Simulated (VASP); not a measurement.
Set up this calculation in VASP 6.6.1, as the native input.

| Item | Value |
| --- | --- |
| Task | single point |
| Functional | LDA |
| Potentials or basis | VASP PAW LDA potentials, release 64 (Mo_sv, P) |
| Cutoff | 520 eV |
| k mesh | 8 × 8 × 8 |
| Occupations | gaussian, width 0.1 eV |
| Spin | no spin polarisation |
| Dipole correction | no |
| k mesh for the DOS | 12 × 12 × 12 |
| Occupations for the DOS | tetrahedron |
| Further INCAR settings | ALGO = Fast; EDIFF = 1e-06 |

The system is MoP4.

```xyz
10
Lattice="2.6709 -5.6066 -0.0019 2.6709 5.6066 -0.0019 -2.0665 0.0000 5.4836" Properties=species:S:1:pos:R:3 pbc="T T T"
Mo    2.1543   -4.9458    1.3690
Mo    1.1210    4.9458    4.1108
P     0.0776    1.0588    3.7428
P     2.1645    1.0588    4.4789
P     3.1977   -1.0588    1.7371
P     1.1109   -1.0588    1.0010
P     1.0899    2.4888    1.0376
P     3.2187    2.4888    1.7005
P     2.1855   -2.4888    4.4423
P     0.0566   -2.4888    3.7794
```

One way to write it, as run:

POSCAR

```
MoP4
1.0
    2.6709038116     -5.6065527779     -0.0018704633
    2.6709038116      5.6065527779     -0.0018704633
   -2.0664769181      0.0000000000      5.4836221201
Mo P
2 8
Direct
    0.9410749097      0.0589250903      0.2500000000
    0.0589250903      0.9410749097      0.7500000000
    0.1842205257      0.3730694530      0.6827336258
    0.6269305470      0.8157794743      0.8172663742
    0.8157794743      0.6269305470      0.3172663742
    0.3730694530      0.1842205257      0.1827336258
    0.0553465117      0.4992476377      0.1894062137
    0.5007523623      0.9446534883      0.3105937863
    0.9446534883      0.5007523623      0.8105937863
    0.4992476377      0.0553465117      0.6894062137
```

INCAR.step1

```
SYSTEM = MoP4
PREC = Accurate
ENCUT = 520
EDIFF = 1E-6
ISMEAR = 0
SIGMA = 0.1
LREAL = .FALSE.
LASPH = .TRUE.
NELM = 80
ALGO = Fast
ISIF = 2
LWAVE = .FALSE.
LCHARG = .TRUE.
LMAXMIX = 4
NBANDS = 45
KPAR = 4
```

KPOINTS.step1

```
regular mesh
0
G
  8 8 8
  0 0 0
```

INCAR.step2

```
SYSTEM = MoP4
PREC = Accurate
ENCUT = 520
EDIFF = 1E-6
ISMEAR = -5
SIGMA = 0.1
LREAL = .FALSE.
LASPH = .TRUE.
NELM = 80
ALGO = Fast
ISIF = 2
LWAVE = .FALSE.
LCHARG = .FALSE.
LMAXMIX = 4
LORBIT = 11
NEDOS = 1001
ICHARG = 11
KPAR = 4
```

KPOINTS.step2

```
regular mesh
0
G
  12 12 12
  0 0 0
```

Potentials or basis: VASP PAW LDA potentials, release 64 (Mo_sv, P).

The run is started by

```bash
$ cat potpaw_LDA.64/Mo_sv/POTCAR potpaw_LDA.64/P/POTCAR > POTCAR
$ cp INCAR.step1 INCAR
$ cp KPOINTS.step1 KPOINTS
$ mpirun -np 4 vasp_std > vasp.out
$ cp INCAR.step2 INCAR
$ cp KPOINTS.step2 KPOINTS
$ mpirun -np 4 vasp_std > vasp.out
```

It gave:

The valence electrons inside the program's atomic spheres are Mo 12.62; P 2.48.

Run time: 29 min on 4 MPI ranks on Oxide Virtual Turin-like Processor (shared host), peak memory 2 GiB a rank.
